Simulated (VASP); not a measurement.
Input of a VASP 6.6.1 run:

Contents of INCAR:

```
SYSTEM = Hf6SiO16
PREC = Accurate ; ENCUT = 520
EDIFF = 1E-6 ; ISMEAR = -1
SIGMA = 0.01 ; LREAL = .FALSE.
LASPH = .TRUE. ; NELM = 120
ALGO = Normal ; ISIF = 2
LWAVE = .FALSE. ; LCHARG = .TRUE.
GGA = PE ; LELF = .TRUE.
LVHAR = .TRUE. ; NBANDS = 97
NELECT = 164.0 ; GGA_COMPAT = .FALSE.
```

The input KPOINTS:

```
regular mesh
0
G
  1 1 1
  0 0 0
```

POSCAR

```
Hf6SiO16
1.0
   -3.6047748000      3.6047748000      5.2647067900
    3.6047748000     -3.6047748000      5.2647067900
    3.6047748000      3.6047748000     -5.2647067900
Hf Si O
6 1 16
Direct
   -0.0359414245     -0.0005561350      0.4711681296
    0.4509642296     -0.0040639181     -0.0325512706
   -0.0608639970     -0.0245366237     -0.0342406965
   -0.0331004460      0.5229516269      0.4673982685
    0.4708659360      0.0316809417      0.4541529196
    0.4793135272      0.4521842319     -0.0725881683
    0.1929411228      0.5500782732      0.1538498327
    0.1541721546      0.3426968303      0.8677310438
    0.1164781954      0.7939539423      0.2212902454
    0.6314696813      0.3290478768      0.2041968059
    0.6697597972      0.8595527906      0.9178390284
    0.4146761233      0.1048571853      0.7304335627
    0.4544319812      0.6804332004      0.3208359923
    1.0244136580      0.2004828537      0.3779148700
    0.8983708435      0.6641508029      0.7228993889
    0.1060070056      0.4303824700      0.2382741080
    0.1327746366      0.8548478990      0.6494185157
    0.5590731681      0.3661888581      0.6805566606
    0.6586501163      1.0217511622      0.3176518822
    0.2791035902      0.0487811578      0.1417790371
    0.3053491637      0.6332711742      0.8165020461
    0.8125625365      0.0499409713      0.7140509859
    0.7870521671      0.6576750143      0.2358123731
```

Potentials or basis: VASP PAW PBE potentials, release 64 (Hf_pv, Si, O).

Command:

```sh
$ cat potpaw_PBE.64/Hf_pv/POTCAR potpaw_PBE.64/Si/POTCAR potpaw_PBE.64/O/POTCAR > POTCAR
$ mpirun -np 1 vasp_gam > vasp.out
```

(1) Predict the largest force.

Answers

(1) 1.152 eV/Å.

Caveat: the k points lie up to 1.06 Å⁻¹ apart, too coarse for converged energies, forces and pressures; the cell carries a net charge on a neutralising background, which shifts energy and pressure.

Cost: the PBE single point behind this (23 atoms in its input) took 1.7 min on one MPI rank of Intel Xeon 8481C. The host was shared, so the time is rough.
